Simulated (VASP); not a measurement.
# CoSbH4 (P6mm) in VASP: single point with PBE

Aim: the single point of CoSbH4 with PBE.

Everything below comes from runs of VASP 6.6.1. Logs are shortened: lines on timing, memory, paths and dates and some standing lists are left out, and cuts for length are marked.

### Step 1. The cell of the first run

The structure is hexagonal, space group P6mm (No. 183). The conventional cell has a = 3.216 Å, b = 3.216 Å, c = 6.282 Å, α = 90.00°, β = 90.00°, γ = 120.00°. Co (site symmetry 6mm) has 7 H at 1.56 to 1.66 Å within 2.1 Å. Within 2.8 Å of Sb (site symmetry 6mm) lie 1 H at 2.14 Å and 1 Co at 2.59 Å. H (site symmetry 2mm) has 6 H at 1.61 to 1.98 Å and 2 Co at 1.66 Å within 2.1 Å. Within 2.2 Å of H (site symmetry 6mm) lie 1 Co at 1.56 Å and 6 H at 1.98 Å and 1 Sb at 2.14 Å.

The cell was generated, and may not be a known phase.

### Step 2. Single point, PBE, collinear spin, ferromagnetic start

Contents of INCAR:

```
SYSTEM = CoSbH4
PREC = Accurate
ENCUT = 600
EDIFF = 1E-6
ISMEAR = 0
SIGMA = 0.2
LREAL = .False.
LASPH = .True.
NELM = 200
ALGO = Normal
ISIF = 2
LWAVE = .False.
LCHARG = .False.
ISPIN = 2
MAGMOM = 3 0 0 0 0 0
LORBIT = 11
LMAXMIX = 4
GGA = PE
NBANDS = 22
GGA_COMPAT = .False.
```

Contents of KPOINTS:

```
Automatic mesh
0
Gamma
  5 5 3
  0 0 0
```

Contents of POSCAR:

```
CoSbH4
1.0
    3.2158588212      0.0000000000      0.0000000000
   -1.6079294106      2.7850154341      0.0000000000
    0.0000000000      0.0000000000      6.2816253795
Co Sb H
1 1 4
Direct
    0.0000000000      0.0000000000      0.9813113571
    0.0000000000      0.0000000000      0.3933045302
    0.5000000000      0.0000000000      0.9162835827
    0.0000000000      0.5000000000      0.9162835827
    0.5000000000      0.5000000000      0.9162835827
    0.0000000000      0.0000000000      0.7333022646
```

Potentials or basis: VASP PAW PBE potentials, release 64 (Co, Sb, H).

Command:

```console
> cat potpaw_PBE.64/Co/POTCAR potpaw_PBE.64/Sb/POTCAR potpaw_PBE.64/H/POTCAR > POTCAR
> mpirun -np 1 vasp_std > vasp.out
```

OUTCAR:

```text
SYSTEM = CoSbH4
   PREC = Accurate
   ENCUT = 600
   EDIFF = 1E-6
   ISMEAR = 0
   LREAL = .False.
   LASPH = .True.
   NELM = 200
   ISIF = 2
   ISPIN = 2
   LORBIT = 11
   GGA = PE

 ion  position               nearest neighbor table
   1  0.000  0.000  0.981-   6 1.56   5 1.66   4 1.66   4 1.66   5 1.66   3 1.66   3 1.66   2 2.59

   2  0.000  0.000  0.393-   6 2.14   1 2.59
   3  0.500  0.000  0.916-   1 1.66   1 1.66
   4  0.000  0.500  0.916-   1 1.66   1 1.66
   5  0.500  0.500  0.916-   1 1.66   1 1.66
   6  0.000  0.000  0.733-   1 1.56   2 2.14

  LATTYP: Found a hexagonal cell.
 ALAT       =     3.2158588212
 C/A-ratio  =     1.9533274714

  Lattice vectors:

 A1 = (   3.2158588212,   0.0000000000,   0.0000000000)
 A2 = (  -1.6079294106,   2.7850154341,   0.0000000000)
 A3 = (   0.0000000000,   0.0000000000,   6.2816253795)

Analysis of symmetry for initial positions (statically):
=====================================================================
 Subroutine PRICEL returns:
 Original cell was already a primitive cell.

 Routine SETGRP: Setting up the symmetry group for a
 hexagonal supercell.

 Subroutine GETGRP returns: Found 12 space group operations
 (whereof 12 operations were pure point group operations)
 out of a pool of 24 trial point group operations.

The static configuration has the point symmetry C_6v.

Analysis of symmetry for dynamics (positions and initial velocities):
=====================================================================
 Subroutine PRICEL returns:
 Original cell was already a primitive cell.

 Routine SETGRP: Setting up the symmetry group for a
 hexagonal supercell.

 Subroutine GETGRP returns: Found 12 space group operations
 (whereof 12 operations were pure point group operations)
 out of a pool of 24 trial point group operations.

The dynamic configuration has the point symmetry C_6v.

Analysis of structural, dynamic, and magnetic symmetry:
=====================================================================
 Subroutine PRICEL returns:
 Original cell was already a primitive cell.

 Routine SETGRP: Setting up the symmetry group for a
 hexagonal supercell.

 Subroutine GETGRP returns: Found 12 space group operations
 (whereof 12 operations were pure point group operations)
 out of a pool of 24 trial point group operations.

The overall configuration has the point symmetry C_6v.

 Subroutine INISYM returns: Found 12 space group operations
 (whereof 12 operations are pure point group operations),
 and found     1 'primitive' translations

----------------------------------------------------------------------------------------

                                     Primitive cell

  volume of cell :      56.2596

  direct lattice vectors                    reciprocal lattice vectors
     3.215858821  0.000000000  0.000000000     0.310958924  0.179532219  0.000000000
    -1.607929411  2.785015434  0.000000000     0.000000000  0.359064437  0.000000000
     0.000000000  0.000000000  6.281625380     0.000000000  0.000000000  0.159194466

  length of vectors
     3.215858821  3.215858821  6.281625380     0.359064437  0.359064437  0.159194466

  position of ions in fractional coordinates (direct lattice)
     0.000000000  0.000000000  0.981311357
     0.000000000  0.000000000  0.393304530
     0.500000000  0.000000000  0.916283583
     0.000000000  0.500000000  0.916283583
     0.500000000  0.500000000  0.916283583
     0.000000000  0.000000000  0.733302265

  ion indices of the primitive-cell ions
   primitive index   ion index
                 1           1
                 2           2
                 3           3
                 4           4
                 5           5
                 6           6

[... 30 lines left out ...]
  0.400000  0.000000  0.000000      6.000000
  0.200000  0.200000  0.000000      6.000000
  0.400000  0.200000  0.000000      6.000000
  0.000000  0.000000  0.333333      2.000000
  0.200000  0.000000  0.333333     12.000000
  0.400000  0.000000  0.333333     12.000000
  0.200000  0.200000  0.333333     12.000000
  0.400000  0.200000  0.333333     12.000000
   k-points           NKPTS =     10   k-points in BZ     NKDIM =     10   number of bands    NBANDS=     22
   number of dos      NEDOS =    301   number of ions     NIONS =      6
   total plane-waves  NPLWV =  39200
   dimension x,y,z NGX =    28 NGY =   28 NGZ =   50
   dimension x,y,z NGXF=    56 NGYF=   56 NGZF=  100
   ions per type =               1   1   4
   NGX,Y,Z   is equivalent  to a cutoff of  14.47, 14.47, 13.23 a.u.
   NGXF,Y,Z  is equivalent  to a cutoff of  28.95, 28.95, 26.47 a.u.
 SYSTEM =  CoSbH4
   PREC   = accura    normal or accurate (medium, high low for compatibility)
   ISTART =      0    job   : 0-new  1-cont  2-samecut
   ICHARG =      2    charge: 1-file 2-atom 10-const
   ISPIN  =      2    spin polarized calculation?
   LNONCOLLINEAR =      F non collinear calculations
   LSORBIT =      F    spin-orbit coupling
   LASPH  =      T    aspherical Exc in radial PAW
   ENCUT  =  600.0 eV  44.10 Ry    6.64 a.u.   6.42  6.42 12.55*2*pi/ulx,y,z
   NELM   =    200;   NELMIN=  2; NELMDL= -5     # of ELM steps
   EDIFF  = 0.1E-05   stopping-criterion for ELM
   LREAL  =      F    real-space projection
   EDIFFG = 0.1E-04   stopping-criterion for IOM
   NSW    =      0    number of steps for IOM
   IBRION =     -1    ionic relax: 0-MD 1-quasi-New 2-CG
   NFREE  =      0    steps in history (QN), initial steepest desc. (CG)
   ISIF   =      2    stress and relaxation
   ISYM   =      2    0-nonsym 1-usesym 2-fastsym
   POTIM  = 0.5000    time-step for ionic-motion
   TEBEG  =    0.0;   TEEND  =   0.0 temperature during run
   PSTRESS=    0.0 pullay stress
   NELECT =      18.0000    total number of electrons
   NUPDOWN=      -1.0000    fix difference up-down
   EMIN   =  10.00;   EMAX   =-10.00  energy-range for DOS
   EFERMI =   0.00;   METHOD = LEGACY
   ISMEAR =     0;   SIGMA  =   0.20  broadening in eV -4-tet -1-fermi 0-gaus
   EFERMI_NEDOS =   21; number of points for ismear=-14 and -15
   IALGO  =     38    algorithm
   IMIX   =      4    mixing-type and parameters
     AMIX     =   0.40;   BMIX     =  1.00
     AMIX_MAG =   1.60;   BMIX_MAG =  1.00
  volume/ion in A,a.u.               =       9.38        63.28
  Fermi-wavevector in a.u.,A,eV,Ry     =   1.119696  2.115919 17.057884  1.253719
  Thomas-Fermi vector in A             =   2.256337
   LORBIT       =     11    0 simple, 1 ext, 2 COOP (PROOUT), +10 PAW based schemes
   GGA     = PE    functional components
   LHFCALC =     F    Hartree Fock is set to
   AEXX    =    0.0000 exact exchange contribution
   IVDW    =     0    specifies the selected vdW correction
   LEPSILON=     F    determine dielectric tensor
   LRPA    =     F    only Hartree local field effects (RPA)
 spin polarized calculation
 Gauss-broadening in eV      SIGMA  =   0.20
  energy-cutoff  :      600.00
  volume of cell :       56.26
 maximum number of plane-waves:      1889
 NGX is ok and might be reduce to    28

 number of electron      17.9999997 magnetization       0.0027153

 number of electron      17.9999997 magnetization      -0.0002072

 Free energy of the ion-electron system (eV)
  ---------------------------------------------------
  ext. energy  EPLUGINS =         0.00000000
  ---------------------------------------------------
  free energy    TOTEN  =       -22.41126956 eV

  energy without entropy =      -22.39374883  energy(sigma->0) =      -22.40250920

 E-fermi :   5.6041     XC(G=0): -10.2506

 val. band max:        5.4885266545   @ k =   0.2000   0.2000   0.3333
 cond. band min:       6.1927773477   @ k =   0.4000   0.0000   0.0000
 fundamental gap:      0.7042506932
 Fermi energy:         5.6040534882

 spin component 1

 k-point     1 :       0.0000    0.0000    0.0000
  band No.  band energies     occupation
      1      -6.5064      1.00000
      2      -4.7072      1.00000
      3       0.2333      1.00000
      4       2.4233      1.00000
      5       2.4233      1.00000
      6       3.0623      1.00000
[... 229 lines left out ...]
     20      21.5266      0.00000
     21      22.2961      0.00000
 Fermi energy:         5.6040534882

 spin component 2

 k-point     1 :       0.0000    0.0000    0.0000
  band No.  band energies     occupation
      1      -6.5064      1.00000
      2      -4.7072      1.00000
      3       0.2333      1.00000
      4       2.4232      1.00000
      5       2.4232      1.00000
      6       3.0622      1.00000
[... 229 lines left out ...]
     20      21.5265      0.00000
     21      22.2961      0.00000
 [bands above 21 left out]

------------------------ aborting loop because EDIFF is reached ----------------------------------------

  FORCE on cell =-STRESS in cart. coord.  units (eV):
  Direction    XX          YY          ZZ          XY          YZ          ZX
  --------------------------------------------------------------------------------------
  -------------------------------------------------------------------------------------
  Total       -0.1234653     -0.1234653      0.0100726      0.0000000      0.0000000     -0.0000000
  in kB       -3.5160818     -3.5160818      0.2868491      0.0000000      0.0000000     -0.0000000
  external PRESSURE =      -2.2484382 kB  Pullay stress =       0.0000000 kB

 VOLUME and BASIS-vectors are now :
 -----------------------------------------------------------------------------
  energy-cutoff  :      600.00
  volume of cell :       56.26
      direct lattice vectors                 reciprocal lattice vectors
     3.215858821  0.000000000  0.000000000     0.310958924  0.179532219  0.000000000
    -1.607929411  2.785015434  0.000000000     0.000000000  0.359064437  0.000000000
     0.000000000  0.000000000  6.281625380     0.000000000  0.000000000  0.159194466

 POSITION                                       TOTAL-FORCE (eV/Angst)
 -----------------------------------------------------------------------------------
      0.00000      0.00000      6.16423         0.000000     -0.000000      0.023588
      0.00000      0.00000      2.47059         0.000000     -0.000000      0.003374
      1.60793      0.00000      5.75575        -0.000000     -0.000000     -0.017429
     -0.80396      1.39251      5.75575        -0.000000      0.000000     -0.017429
      0.80396      1.39251      5.75575        -0.000000      0.000000     -0.017429
      0.00000      0.00000      4.60633        -0.000000     -0.000000      0.025324
 -----------------------------------------------------------------------------------
    total drift:                                0.000000      0.000000      0.000165

  FREE ENERGIE OF THE ION-ELECTRON SYSTEM (eV)
  ---------------------------------------------------
  free  energy   TOTEN  =       -22.4112695627 eV

  energy  without entropy=      -22.3937488277  energy(sigma->0) =      -22.40250920

 total charge

# of ion       s       p       d       tot
------------------------------------------
    1        0.470   0.551   7.576   8.597
    2        1.221   1.104   0.044   2.369
    3        0.485   0.029   0.000   0.514
    4        0.485   0.029   0.000   0.514
    5        0.485   0.029   0.000   0.514
    6        0.506   0.019   0.000   0.525
--------------------------------------------------
tot          3.652   1.761   7.620  13.033

 magnetization (x)

# of ion       s       p       d       tot
------------------------------------------
    1       -0.000  -0.000  -0.000  -0.000
    2       -0.000   0.000   0.000  -0.000
    3        0.000   0.000   0.000   0.000
    4        0.000   0.000   0.000   0.000
    5        0.000   0.000   0.000   0.000
    6        0.000  -0.000   0.000   0.000
--------------------------------------------------
tot          0.000  -0.000  -0.000  -0.000
```

Run time: 66 s. Hardware: 1 thread of Intel Xeon 8481C, shared host; peak memory 0.23 GiB.

Results:

```
Free energy                                           : -22.4113 eV
Pressure                                              : -0.2 GPa
Largest force                                         : 0.025 eV/Å
Band gap on the k mesh                                : zero (filled and empty bands overlap)
Net moment                                            : 0.00 μB per cell
Valence electrons inside the program's atomic spheres : Co 8.60; Sb 2.37; H 0.51, 0.53 (each value once)
```

Forces in eV/Å, atoms in the order of the input:
```
Co   0.000  0.000  0.024
Sb   0.000  0.000  0.003
H    0.000  0.000 -0.017
H    0.000  0.000 -0.017
H    0.000  0.000 -0.017
H    0.000  0.000  0.025
```

Caveat: the k points lie up to 0.45 Å⁻¹ apart, too coarse for converged energies and pressures of a metal; the moments typed at the start vanished in this run; spin-orbit coupling is left out, which moves the levels of the heavy elements.

The gap in the log of VASP goes by the Fermi energy; the results here count the filled bands.